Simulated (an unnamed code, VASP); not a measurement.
# CdSe3S in VASP and in the unnamed code

```
Cd Se S
1.0
     5.01806    0.00000    0.00000
     0.00000    5.01806    0.00000
     0.00000    0.00000    5.00853
Cd Se S
1 3 1
Direct
  0.00000 0.00000 0.48549
  0.00000 0.50000 0.48522
  0.00000 0.00000 0.98540
  0.50000 0.00000 0.48522
  0.50000 0.50000 0.99719
```

Change from the starting cell: species swapped into the RbSeBr3 type (P4mm, No. 99).

Alike in both runs: task relaxation of cell and atoms; functional PBE; k mesh 4 × 4 × 4; occupations gaussian, width 0.1 eV; no spin polarisation.

|  | VASP | unnamed code |
| --- | --- | --- |
| version | VASP 6.6.1 | unnamed code |
| potentials or method | VASP PAW PBE potentials, release 64 (Cd, Se, S) | scalar-relativistic, plane waves, PAW |
| plane-wave cutoff (eV) | 600 | 420 |
| valence electrons in the cell | 36 | 74 |

The unnamed code gave:

* gap on the k mesh at the Fermi level, each at its own relaxed structure (eV): none
* relaxed volume (Å³/atom): 27.99
* relaxed length of the cell vector where the two differ most in proportion (Å): 5.716

**Question.** What did VASP give for the same quantities?

**Answer.** gap on the k mesh at the Fermi level, each at its own relaxed structure (eV): none; relaxed volume (Å³/atom): 28.90; relaxed length of the cell vector where the two differ most in proportion (Å): 5.541.

A gap of «none» marks a metal or a gap that the smearing closes. VASP's potentials hold 36 valence electrons a cell and the unnamed code's 74, so a difference there can come from the potentials and not from the codes.

How long it took:

- unnamed code: 124 s of wall time on 1 thread of an Intel Xeon Platinum 8259CL (Skylake/Cascade Lake), started by `dft run input.yaml --threads 1 --pin off --max-ram 2560MiB --backend cpu --events-out ev --progress --plain --runs-dir out`.

Each time is that of a single run on a host shared with other jobs, which can slow it. The unnamed code's time covers its whole relaxation, of 13 steps. The unnamed code was a development build.
